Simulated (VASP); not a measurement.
# GaP (F-43m) in VASP: notebook

GaP is run at these levels: LDA, PBEsol, PBE; tasks: elastic constants, vibrations by perturbation theory.

Everything below comes from runs of VASP 6.6.1. Logs are shortened: lines on timing, memory, paths and dates and some standing lists are left out, and cuts for length are marked.

### 1 The cell of the first run

The structure is cubic, space group F-43m (No. 216). Conventional cell: a = 5.451 Å, b = 5.451 Å, c = 5.451 Å, α = 90.00°, β = 90.00°, γ = 90.00°. Within 3.1 Å of Ga (site symmetry -43m) lie 4 P at 2.36 Å. P (site symmetry -43m) has 4 Ga at 2.36 Å within 3.1 Å.

### 2 Elastic constants, LDA

Input file INCAR:

```
PREC = Accurate
ENCUT = 600
EDIFF = 1E-8
ISMEAR = -1
SIGMA = 0.05
LREAL = F
LASPH = T
NELM = 60
ALGO = Normal
ISIF = 3
LWAVE = F
LCHARG = T
NBANDS = 16
IBRION = 6
NFREE = 2
POTIM = 0.015
NSW = 1
```

Input file KPOINTS:

```
regular mesh
0
Gamma
  6 6 6
```

Input file POSCAR:

```
GaP
1.0
    0.0000000000      2.7252500000      2.7252500000
    2.7252500000      0.0000000000      2.7252500000
    2.7252500000      2.7252500000      0.0000000000
Ga P
1 1
Direct
    0.0000000000      0.0000000000      0.0000000000
    0.7500000000      0.7500000000      0.7500000000
```

Potentials or basis: VASP PAW LDA potentials, release 64 (Ga_d, P).

Started as:

```sh
$ cat potpaw_LDA.64/Ga_d/POTCAR potpaw_LDA.64/P/POTCAR > POTCAR
$ mpirun -np 1 vasp_std > vasp.out
```

OUTCAR:

```text
PREC = Accurate
   ENCUT = 600
   EDIFF = 1E-8
   ISMEAR = -1
   LREAL = F
   LASPH = T
   NELM = 60
   ISIF = 3
   IBRION = 6
   NFREE = 2
   POTIM = 0.015
   NSW = 1

 ion  position               nearest neighbor table
   1  0.000  0.000  0.000-   2 2.36   2 2.36   2 2.36   2 2.36
   2  0.750  0.750  0.750-   1 2.36   1 2.36   1 2.36   1 2.36

  LATTYP: Found a face centered cubic cell.
 ALAT       =     5.4505000000

  Lattice vectors:

 A1 = (   0.0000000000,   2.7252500000,   2.7252500000)
 A2 = (   2.7252500000,   0.0000000000,   2.7252500000)
 A3 = (   2.7252500000,   2.7252500000,   0.0000000000)

Analysis of symmetry for initial positions (statically):
[... 5 lines left out ...]
 face centered cubic supercell.

 Subroutine GETGRP returns: Found 24 space group operations
 (whereof 24 operations were pure point group operations)
 out of a pool of 48 trial point group operations.

The static configuration has the point symmetry T_d .

Analysis of symmetry for dynamics (positions and initial velocities):
[... 5 lines left out ...]
 face centered cubic supercell.

 Subroutine GETGRP returns: Found 24 space group operations
 (whereof 24 operations were pure point group operations)
 out of a pool of 48 trial point group operations.

The dynamic configuration has the point symmetry T_d .

 Subroutine INISYM returns: Found 24 space group operations
 (whereof 24 operations are pure point group operations),
 and found     1 'primitive' translations

----------------------------------------------------------------------------------------

                                     Primitive cell

  volume of cell :      40.4808

  direct lattice vectors                    reciprocal lattice vectors
     0.000000000  2.725250000  2.725250000    -0.183469406  0.183469406  0.183469406
     2.725250000  0.000000000  2.725250000     0.183469406 -0.183469406  0.183469406
     2.725250000  2.725250000  0.000000000     0.183469406  0.183469406 -0.183469406

  length of vectors
     3.854085511  3.854085511  3.854085511     0.317778334  0.317778334  0.317778334

  position of ions in fractional coordinates (direct lattice)
     0.000000000  0.000000000  0.000000000
     0.750000000  0.750000000  0.750000000

  ion indices of the primitive-cell ions
   primitive index   ion index
                 1           1
                 2           2

----------------------------------------------------------------------------------------

 KPOINTS: regular mesh

Automatic generation of k-mesh.
 Grid dimensions read from file:
 generate k-points for:    6    6    6

 Generating k-lattice:

  Cartesian coordinates                     Fractional coordinates (reciprocal lattice)
    -0.030578234  0.030578234  0.030578234     0.166666667  0.000000000  0.000000000
     0.030578234 -0.030578234  0.030578234     0.000000000  0.166666667  0.000000000
     0.030578234  0.030578234 -0.030578234     0.000000000  0.000000000  0.166666667

  Length of vectors
     0.052963056  0.052963056  0.052963056

  Shift w.r.t. Gamma in fractional coordinates (k-lattice)
     0.000000000  0.000000000  0.000000000

 Subroutine IBZKPT returns following result:
 ===========================================

[... 72 lines left out ...]
  volume of cell :       40.48
 maximum number of plane-waves:      1363
   NGX = 15   NGY = 15   NGZ = 15

--------------------------------------- Ionic step        1  -------------------------------------------

 number of electron      18.0000003 magnetization

 Free energy of the ion-electron system (eV)
  ---------------------------------------------------
  ext. energy  EPLUGINS =         0.00000000
  ---------------------------------------------------
  free energy    TOTEN  =       -10.42491313 eV

  energy without entropy =      -10.42491311  energy(sigma->0) =      -10.42491312

------------------------ aborting loop because EDIFF is reached ----------------------------------------

  FORCE on cell =-STRESS in cart. coord.  units (eV):
  Direction    XX          YY          ZZ          XY          YZ          ZX
  --------------------------------------------------------------------------------------
  -------------------------------------------------------------------------------------
  Total       -0.6678673     -0.6678673     -0.6678673      0.0000000      0.0000000      0.0000000
  in kB      -26.4333197    -26.4333197    -26.4333197      0.0000000      0.0000000      0.0000000
  external PRESSURE =     -26.4333197 kB  Pullay stress =       0.0000000 kB
[... 89 lines left out ...]
  FREE ENERGIE OF THE ION-ELECTRON SYSTEM (eV)
  ---------------------------------------------------
  free  energy   TOTEN  =       -10.4311837226 eV

  energy  without entropy=      -10.4311836882  energy(sigma->0) =      -10.43118371

[... ionic steps 4 to 14 ...]

--------------------------------------- Ionic step       15  -------------------------------------------

 number of electron      18.0000001 magnetization

------------------------ aborting loop because EDIFF is reached ----------------------------------------
[... 67 lines left out ...]
--------------------------------------- Ionic step       17  -------------------------------------------

 number of electron      18.0000003 magnetization

 Free energy of the ion-electron system (eV)
  ---------------------------------------------------
  ext. energy  EPLUGINS =         0.00000000
  ---------------------------------------------------
  free energy    TOTEN  =       -10.42382048 eV

  energy without entropy =      -10.42382046  energy(sigma->0) =      -10.42382047

 E-fermi :   5.2436     XC(G=0): -10.1624

 val. band max:        4.5576023183   @ k =   0.0000   0.0000   0.0000
 cond. band min:       5.9946208500   @ k =   0.0000   0.5000   0.5000
 fundamental gap:      1.4370185318
 Fermi energy:         5.2435830734

 k-point     1 :       0.0000    0.0000    0.0000
  band No.  band energies     occupation
      1     -10.2042      2.00000
      2     -10.2023      2.00000
      3     -10.1999      2.00000
      4     -10.1042      2.00000
      5     -10.1042      2.00000
      6      -7.9990      2.00000
[... 433 lines left out ...]
      3     -10.1648      2.00000
      4     -10.1087      2.00000
      5     -10.0946      2.00000
      6      -5.7627      2.00000
[... 8 lines left out ...]
     15      16.2038      0.00000
     16      16.5772      0.00000

 [... further k-points ...]
[... 5 lines left out ...]
  --------------------------------------------------------------------------------------
  -------------------------------------------------------------------------------------
  Total       -0.6674638     -0.6652241     -0.6652241      0.0000000     -0.1007804      0.0000000
  in kB      -26.4173495    -26.3287053    -26.3287053      0.0000000     -3.9887593      0.0000000
  external PRESSURE =     -26.3582533 kB  Pullay stress =       0.0000000 kB
[... 17 lines left out ...]
  FREE ENERGIE OF THE ION-ELECTRON SYSTEM (eV)
  ---------------------------------------------------
  free  energy   TOTEN  =       -10.4238204843 eV

  energy  without entropy=      -10.4238204589  energy(sigma->0) =      -10.42382047

 INTERNAL STRAIN TENSORS FROM STRAINED CELLS
 ============================================

 INTERNAL STRAIN TENSOR FOR ION    1 for displacements in x,y,z  (eV/Angst):
          X           Y           Z          XY          YZ          ZX
  --------------------------------------------------------------------------------
  x    -0.00000    -0.00000    -0.00000     0.00000    -6.72889     0.00000
  y    -0.00000    -0.00000    -0.00000     0.00000     0.00000    -6.72922
  z    -0.00000    -0.00000     0.00000    -6.72879     0.00000     0.00000

 INTERNAL STRAIN TENSORS FROM DISPLACED ATOMS
 ============================================

 INTERNAL STRAIN TENSOR FOR ION    1 for displacements in x,y,z  (eV/Angst):
          X           Y           Z          XY          YZ          ZX
  --------------------------------------------------------------------------------
  x     0.00000    -0.00000    -0.00000     0.00000    -6.72824     0.00000
  y    -0.00000     0.00000    -0.00000     0.00000     0.00000    -6.72824
  z    -0.00000    -0.00000     0.00000    -6.72824     0.00000     0.00000

 INTERNAL STRAIN TENSOR FOR ION    2 for displacements in x,y,z  (eV/Angst):
          X           Y           Z          XY          YZ          ZX
  --------------------------------------------------------------------------------
  x    -0.00000    -0.00000    -0.00000     0.00000     6.72469     0.00000
  y     0.00000    -0.00000     0.00000     0.00000     0.00000     6.72469
  z    -0.00000    -0.00000    -0.00000     6.72469     0.00000     0.00000

 Eigenvectors and eigenvalues of the dynamical matrix
 ----------------------------------------------------

   1 f  =   10.520492 THz    66.102200 2PiTHz  350.925837 cm-1    43.509239 meV
             X         Y         Z           dx          dy          dz
      0.000000  0.000000  0.000000    -0.554637    0.000000   -0.000000
      4.087875  4.087875  4.087875     0.832093   -0.000000   -0.000000
[... 21 lines left out ...]
   6 f/i=    0.000296 THz     0.001863 2PiTHz    0.009889 cm-1     0.001226 meV
             X         Y         Z           dx          dy          dz
      0.000000  0.000000  0.000000    -0.316361    0.732171   -0.237107
      4.087875  4.087875  4.087875    -0.210873    0.488033   -0.158045

--------------------------------------------------------------------------------------------------------

 ELASTIC MODULI CONTR FROM IONIC RELAXATION (kBar)
 Direction    XX          YY          ZZ          XY          YZ          ZX
 --------------------------------------------------------------------------------
 XX          -0.0000      0.0000     -0.0000     -0.0000      0.0000     -0.0000
 YY           0.0000     -0.0000     -0.0000     -0.0000     -0.0000      0.0000
 ZZ          -0.0000     -0.0000     -0.0000      0.0000     -0.0000     -0.0000
 XY          -0.0000     -0.0000      0.0000   -184.3732      0.0000      0.0000
 YZ           0.0000     -0.0000     -0.0000      0.0000   -184.3732      0.0000
 ZX          -0.0000      0.0000     -0.0000      0.0000      0.0000   -184.3732
 --------------------------------------------------------------------------------

 TOTAL ELASTIC MODULI (kBar)
 Direction    XX          YY          ZZ          XY          YZ          ZX
 --------------------------------------------------------------------------------
 XX        1327.2811    547.6846    547.6846      0.0000      0.0000     -0.0000
 YY         547.6846   1327.2811    547.6846     -0.0000      0.0000      0.0000
 ZZ         547.6846    547.6846   1327.2811      0.0000     -0.0000     -0.0000
 XY           0.0000     -0.0000      0.0000    680.4457      0.0000      0.0000
 YZ           0.0000      0.0000     -0.0000      0.0000    680.4457      0.0000
 ZX          -0.0000      0.0000     -0.0000      0.0000      0.0000    680.4457
 --------------------------------------------------------------------------------
```

Run time: 2.8 min. Hardware: 1 thread of Intel Xeon 6975P-C (Granite Rapids), shared host; peak memory 0.22 GiB.

Results:

| Property | Result |
| --- | --- |
| Elastic constants C11, C12, C44 | 130, 52, 68 GPa |
| Voigt bulk modulus | 78 GPa |
| Highest phonon frequency at Γ, LO-TO splitting left out | 351 cm⁻¹ |

Phonon frequencies in cm⁻¹ (negative: imaginary):
| q point | frequencies |
| --- | --- |
| (0.000, 0.000, 0.000) | 0 0 0 351 351 351 |

Elastic tensor in Voigt notation (GPa, in the Cartesian axes of the cell as first typed):
```
130  52  52   0   0   0
 52 130  52   0   0   0
 52  52 130   0   0   0
  0   0   0  68   0   0
  0   0   0   0  68   0
  0   0   0   0   0  68
```

Clamped-ion elastic tensor (GPa):
```
130  52  52   0   0   0
 52 130  52   0   0   0
 52  52 130   0   0   0
  0   0   0  86   0   0
  0   0   0   0  86   0
  0   0   0   0   0  86
```

On the elastic constants: the cell is under a tension of 2.6 GPa (a pressure of −2.6 GPa), the mean of the first three numbers on the first "in kB" line of OUTCAR. VASP's IBRION = 6 tables leave the pressure out of the nine constants of the upper-left block (C11, C12, …, C33). This is a convention, and it matters only for a stressed cell: the moduli and the test of stability need the slopes of stress against strain, which include it. So 2.6 GPa was taken from those nine, and the others, such as C44, are unchanged. That makes C11 130 GPa in place of 133, and the Voigt bulk modulus 78 GPa in place of 81. The table in the OUTCAR excerpt is as VASP printed it.

Caveat: the cell is under stress, which shifts elastic constants.

### 3 Vibrations by perturbation theory, PBEsol

Input file INCAR:

```
SYSTEM = GaP
PREC = Accurate ; ENCUT = 520
EDIFF = 1E-8 ; ISMEAR = -1
SIGMA = 0.05 ; LREAL = .False.
LASPH = .True. ; NELM = 60
ALGO = Normal ; ISIF = 2
LWAVE = .False. ; LCHARG = .True.
GGA = PS ; NBANDS = 16
IBRION = 8 ; NSW = 1
```

Input file KPOINTS:

```
regular mesh
0
Gamma
  6 6 6
  0 0 0
```

POSCAR is that of step 2.

Potentials or basis: VASP PAW PBE potentials, release 64 (Ga_d, P).

Started as:

```sh
$ cat potpaw_PBE.64/Ga_d/POTCAR potpaw_PBE.64/P/POTCAR > POTCAR
$ mpirun -np 1 vasp_std > vasp.out
```

OUTCAR:

```text
SYSTEM = GaP
   PREC = Accurate
   ENCUT = 520
   EDIFF = 1E-8
   ISMEAR = -1
   LREAL = .False.
   LASPH = .True.
   NELM = 60
   ISIF = 2
   GGA = PS
   IBRION = 8
   NSW = 1

 ion  position               nearest neighbor table
   1  0.000  0.000  0.000-   2 2.36   2 2.36   2 2.36   2 2.36
   2  0.750  0.750  0.750-   1 2.36   1 2.36   1 2.36   1 2.36

  LATTYP: Found a face centered cubic cell.
 ALAT       =     5.4505000000

  Lattice vectors:

[... 548 lines left out ...]
               1X          1Y          1Z          2X          2Y          2Z
  1X    -9.817226    0.000000    0.000000    9.817226    0.000000    0.000000
  1Y     0.000000   -9.817226    0.000000    0.000000    9.817226    0.000000
  1Z     0.000000    0.000000   -9.817226    0.000000    0.000000    9.817226
  2X     9.827102    0.000000    0.000000   -9.827102    0.000000    0.000000
  2Y     0.000000    9.827102    0.000000    0.000000   -9.827102    0.000000
  2Z     0.000000    0.000000    9.827102    0.000000    0.000000   -9.827102

 Eigenvectors and eigenvalues of the dynamical matrix
 ----------------------------------------------------

   1 f  =   10.580786 THz    66.481038 2PiTHz  352.937025 cm-1    43.758594 meV
             X         Y         Z           dx          dy          dz
      0.000000  0.000000  0.000000     0.000000    0.554420    0.000000
      4.087875  4.087875  4.087875     0.000000   -0.832237    0.000000
[... 21 lines left out ...]
   6 f/i=    0.002454 THz     0.015422 2PiTHz    0.081871 cm-1     0.010151 meV
             X         Y         Z           dx          dy          dz
      0.000000  0.000000  0.000000     0.000000    0.000000    0.832237
      4.087875  4.087875  4.087875     0.000000    0.000000    0.554420

--------------------------------------------------------------------------------------------------------

 ELASTIC MODULI CONTR FROM IONIC RELAXATION (kBar)
 Direction    XX          YY          ZZ          XY          YZ          ZX
 --------------------------------------------------------------------------------
 XX          -0.0000      0.0000      0.0000      0.0000     -0.0000     -0.0000
 YY           0.0000     -0.0000      0.0000      0.0000      0.0000      0.0000
 ZZ           0.0000      0.0000     -0.0000     -0.0000      0.0000     -0.0000
 XY           0.0000      0.0000     -0.0000   -192.9040      0.0000      0.0000
 YZ          -0.0000      0.0000      0.0000      0.0000   -192.9040      0.0000
 ZX          -0.0000      0.0000     -0.0000      0.0000      0.0000   -192.9040
 --------------------------------------------------------------------------------
```

Run time: 6 min. Hardware: 1 thread of AMD EPYC 7R13, shared host; peak memory 0.2 GiB.

What came out:

```
Highest phonon frequency at Γ, LO-TO splitting left out : 353 cm⁻¹
```

Phonon frequencies in cm⁻¹ (negative: imaginary):
```tsv
q point	frequencies
(0.000, 0.000, 0.000)	0 0 0 353 353 353
```

Caveat: the PAW data sets were made with another functional, which shifts forces and pressure a little.

### 4 Elastic constants, PBE

Input file INCAR:

```
ALGO     = Normal         # electronic algorithm
EDIFF    = 1E-8           # SCF threshold, eV
ENCUT    = 600            # plane-wave cutoff, eV
GGA      = PE             # functional
IBRION   = 6              # ionic algorithm
ISIF     = 3              # what is computed and relaxed
ISMEAR   = -1             # smearing method
LASPH    = T              # aspherical terms in the spheres
LCHARG   = F              # write CHGCAR
LREAL    = F              # projectors in reciprocal space
LWAVE    = F              # write WAVECAR
NBANDS   = 16             # bands
NELM     = 80             # most SCF steps
NFREE    = 2            
NSW      = 1              # ionic steps
POTIM    = 0.015          # step
PREC     = Accurate       # precision mode
SIGMA    = 0.05           # smearing width, eV
```

Input file KPOINTS:

```
k-points
0
Gamma
  6 6 6
```

POSCAR is that of step 3.

Started as:

```sh
$ cat potpaw_PBE.64/Ga_d/POTCAR potpaw_PBE.64/P/POTCAR > POTCAR
$ mpirun -np 1 vasp_std > vasp.out
```

It took 18 min on 1 thread of AMD EPYC 7R13, shared host; peak memory 0.22 GiB.

The run converged. Its results:

| Quantity | Value |
| --- | --- |
| Elastic constants C11, C12, C44 | 137, 63, 67 GPa |
| Voigt bulk modulus | 88 GPa |
| Highest phonon frequency at Γ, LO-TO splitting left out | 357 cm⁻¹ |

Phonon frequencies in cm⁻¹ (negative: imaginary):
| q point | frequencies |
| --- | --- |
| (0.000, 0.000, 0.000) | 0 0 0 357 357 357 |

Elastic tensor in Voigt notation (GPa, in the Cartesian axes of the cell as first typed):
```
137  63  63   0   0   0
 63 137  63   0   0   0
 63  63 137   0   0   0
  0   0   0  67   0   0
  0   0   0   0  67   0
  0   0   0   0   0  67
```

Clamped-ion elastic tensor (GPa):
```
137  63  63   0   0   0
 63 137  63   0   0   0
 63  63 137   0   0   0
  0   0   0  91   0   0
  0   0   0   0  91   0
  0   0   0   0   0  91
```

On the elastic constants: here the cell is under a pressure of 2.5 GPa, so 2.5 GPa was added to the nine constants of the upper-left block (C11, C12, …, C33). That makes C11 137 GPa in place of 134, and the Voigt bulk modulus 88 GPa in place of 85.

Caveat: the cell is under stress, which shifts elastic constants.

(Part 1 of 2 ends here.)
